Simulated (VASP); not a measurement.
BP, 2 atoms in the cell. The typed cell holds 2 atoms: a = 3.209 Å, b = 3.209 Å, c = 3.209 Å, α = 60.00°, β = 60.00°, γ = 60.00°. 

- Program: VASP 6.6.1
- Task: single point
- Functional: PBE
- Potentials or basis: VASP PAW PBE potentials, release 64 (B, P)
- Cutoff: 500 eV
- k mesh: 5 × 5 × 5
- Occupations: gaussian, width 0.01 eV
- Spin: no spin polarisation
- Dipole correction: no
- Further INCAR settings: ALGO = Normal; EDIFF = 1e-06; NBANDS = 11

Potentials or basis: VASP PAW PBE potentials, release 64 (B, P).

Launch:

```bash
$ cat potpaw_PBE.64/B/POTCAR potpaw_PBE.64/P/POTCAR > POTCAR
$ mpirun -np 1 vasp_std > vasp.out
```

Hardware: 1 thread of Intel(R) Xeon(R) 6975P-C (Granite Rapids), on a shared host.

Problem. Estimate the wall time of this run.

Solution. Wall time 9.6 s on 1 thread of Intel(R) Xeon(R) 6975P-C (Granite Rapids), with other jobs on the host, peak memory 0.14 GiB. Counts: scf iterations 13, k points 63.
